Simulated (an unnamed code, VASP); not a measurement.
ScTaN in VASP and in the unnamed code

```
Ta Sc N
1.0
     3.08507    0.00000    0.00000
    -1.54253    2.67175    0.00000
     0.00000    0.00000   10.34014
Ta Sc N
2 2 2
Direct
  0.33333 0.66667 0.24563
  0.66667 0.33333 0.75437
  0.00000 0.00000 0.00000
  0.00000 0.00000 0.50000
  0.33333 0.66667 0.62984
  0.66667 0.33333 0.37016
```

Alike in both runs: functional r2SCAN; k mesh 10 × 10 × 3; occupations fermi-dirac, width 0.05 eV; no spin polarisation; Hubbard terms Sc d U = 8.0 eV, Ta d U = 8.0 eV.

|  | VASP | unnamed code |
| --- | --- | --- |
| version | VASP 6.6.1 | unnamed code |
| potentials or method | VASP PAW PBE potentials, release 64 (Ta_sv_GW, Sc_sv, N) | unnamed-code PAW |
| plane-wave cutoff (eV) | 770 | 500 |
| valence electrons in the cell | 58 | 58 |
| task | single point | band structure |

The unnamed code gave:

- gap on the k mesh at the Fermi level (eV): none
- pressure (GPa): 18.5
- traceless stress, the component that is largest in VASP (GPa): -6.35
- rms of the force components (eV/Å): 0.278

Which values does VASP return?

gap on the k mesh at the Fermi level (eV): none; pressure (GPa): 24.6; traceless stress, the component that is largest in VASP (GPa): -0.79; rms of the force components (eV/Å): 0.352.

VASP's potentials were made for PBE, not for r2SCAN. The programs project onto different local orbitals, so the same U acts differently, and such runs can settle in different states. Atom by atom the forces differ by 0.164 eV/Å (rms over components). A gap of «none» marks a metal or a gap that the smearing closes.

Spin-orbit coupling is off throughout.

Cost of the runs:

- unnamed code: 24 s of wall time on 2 threads of an Intel Xeon Platinum 8259CL (Skylake/Cascade Lake), started by `dft run input.yaml --threads 2 --pin off --max-ram 5632MiB --backend cpu --events-out ev --progress --plain --runs-dir out`.

Each run was timed once on a shared host, so it is rough. A run may also have computed things that aren't shown. The unnamed code was a development build.
